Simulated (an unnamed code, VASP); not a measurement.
# Ca: VASP beside the unnamed code

File INCAR:

```
SYSTEM = Ca
PREC     = Accurate       ! precision mode
ENCUT    = 600            ! plane-wave cutoff, eV
EDIFF    = 1E-6           ! SCF threshold, eV
ISMEAR   = -1             ! smearing method
SIGMA    = 0.05           ! smearing width, eV
LREAL    = .False.        ! projectors in reciprocal space
LASPH    = .True.         ! aspherical terms in the spheres
NELM     = 100            ! most SCF steps
ALGO     = Normal         ! electronic algorithm
ISIF     = 3              ! what is computed and relaxed
LWAVE    = .False.        ! write WAVECAR
LCHARG   = .False.        ! write CHGCAR
GGA      = PS             ! functional
IBRION   = 2              ! ionic algorithm
NSW      = 60             ! ionic steps
EDIFFG   = -0.005         ! ionic threshold
```

The input KPOINTS:

```
Automatic mesh
0
Gamma
  9 9 9
  0 0 0
```

File POSCAR:

```
Ca
1.0
    0.0000000000      3.7024515042      3.7024515042
    3.7024515042      0.0000000000      3.7024515042
    3.7024515042      3.7024515042      0.0000000000
Ca
2
Direct
   -0.1250000000     -0.1250000000     -0.1250000000
    0.1250000000      0.1250000000      0.1250000000
```

Input for the unnamed code:

```yaml
crystal:
  lattice:
    - [0.0, 3.7024515042, 3.7024515042]
    - [3.7024515042, 0.0, 3.7024515042]
    - [3.7024515042, 3.7024515042, 0.0]
  atoms:
    - { symbol: Ca, position: [-0.125, -0.125, -0.125] }
    - { symbol: Ca, position: [0.125, 0.125, 0.125] }
kpoints:
  mp_grid: { grid: [9, 9, 9] }
scf:
  occupations: { method: fermi_dirac, width: 0.05 }
hamiltonian:
  xc: pbesol
  pseudopotentials: { kind: paw }
output:
  forces: true
  stress: true
relax:
  f_tol: 0.005
  max_steps: 40
  cell: {}
```

Alike in both runs: task relaxation of cell and atoms; functional PBEsol; k mesh 9 × 9 × 9; occupations fermi-dirac, width 0.05 eV; no spin polarisation.

```csv
,VASP,unnamed code
version,VASP 6.6.1,unnamed code
potentials or method,"VASP PAW PBE potentials, release 64 (Ca_sv)","PAW with the unnamed code's default frozen-core files, scalar-relativistic"
plane-wave cutoff (eV),600,420
valence electrons in the cell,20,20
```

```tsv
	VASP	unnamed code	unnamed code less VASP
relaxed volume (Å³/atom)	75.07	74.69	-0.374
relaxed length of the cell vector where the two differ most in proportion (Å)	5.966	5.956	-0.0099
```

VASP's potentials were made for PBE, not for PBEsol.

Noted on VASP's run: the volume moved by over 15 %.

Cost of the runs:

|  | VASP | unnamed code |
| --- | --- | --- |
| wall time | not given | 24 s |
| run on | 1 core | 1 thread |
| processor | AMD EPYC 9R14 (Zen 4) | Arm Neoverse V1 |
| launch command | `mpirun -np 1 vasp_std > vasp.out` | `dft run input.yaml --threads 1 --pin off --max-ram 2048MiB --backend cpu --events-out ev --progress --plain --runs-dir out` |

Each time is that of a single run on a shared host, so it is rough. The unnamed code's time covers its whole relaxation, of 8 steps. The unnamed code was a development build. These times show the scale of the cost.
